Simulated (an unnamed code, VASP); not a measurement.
**Si: VASP beside the unnamed code**

```
Si
1.0
     0.00000    2.71673    2.71673
     2.71673    0.00000    2.71673
     2.71673    2.71673    0.00000
Si
2
Cartesian
  0.0000 0.0000 0.0000
  1.3584 1.3584 1.3584
```

Alike in both runs: task single point; functional PBEsol; k mesh 14 × 14 × 14; occupations gaussian, width 0.1 eV; non-collinear spin, spin-orbit coupling.

|  | VASP | unnamed code |
| --- | --- | --- |
| version | VASP 6.6.1 | unnamed code |
| potentials or method | VASP PAW PBE potentials, release 64 (Si) | plane waves, PAW |
| plane-wave cutoff (eV) | 500 | 420 |
| valence electrons in the cell | 8 | 8 |

|  | VASP | unnamed code | unnamed code less VASP |
| --- | --- | --- | --- |
| pressure (GPa) | 0.1 | 0.0 | -0.12 |

VASP's potentials were made for PBE, not for PBEsol, and the unnamed code warns of the same on its side. With one functional, cell and mesh, what is left measures potentials, basis and numerics.

How long it took:

- unnamed code: 7.6 s of wall time on 4 threads of an AMD EPYC 7R43 (Zen 3), started by `dft run input.yaml --threads 4 --pin off --max-ram 10240MiB --backend cpu --events-out ev --progress --plain --runs-dir out`.

Each time is that of a single run on a host shared with other jobs, which can slow it. A run may also have computed things that aren't shown. The unnamed code was a development build. These times show the scale of the cost.
